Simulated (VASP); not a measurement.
A run of VASP 6.6.1:

The input INCAR:

```
SYSTEM = Be
  PREC = Accurate
  ENCUT = 600
  EDIFF = 1E-6
  ISMEAR = -1
  SIGMA = 0.05
  LREAL = .FALSE.
  LASPH = .TRUE.
  NELM = 120
  ALGO = Normal
  ISIF = 2
  LWAVE = .FALSE.
  LCHARG = .TRUE.
  GGA = PE
  IVDW = 12
  LELF = .TRUE.
  LVHAR = .TRUE.
  NBANDS = 9
  GGA_COMPAT = .FALSE.
```

KPOINTS

```
Automatic mesh
0
G
  15 15 8
  0 0 0
```

POSCAR

```
Be
1.0
    2.2424371395      0.0000000000      0.0000000000
   -1.1212185697      1.9420075292      0.0000000000
    0.0000000000      0.0000000000      3.6327481659
Be
2
Direct
    0.2933333333      0.6466666667      0.2200000000
    0.7066666667      0.3533333333      0.7800000000
```

Potentials or basis: VASP PAW PBE potentials, release 64 (Be).

The run is started by

```bash
$ cat potpaw_PBE.64/Be/POTCAR > POTCAR
$ mpirun -np 1 vasp_std > vasp.out
```

Hardware: 1 thread of Intel(R) Xeon(R) Processor (Emerald Rapids), with other jobs on the host.

Task: Estimate the wall time of this run.

Result: It took 54 s on 1 thread of Intel(R) Xeon(R) Processor (Emerald Rapids) (shared host), peak memory 0.19 GiB. Counts: scf iterations 10, k points 488.
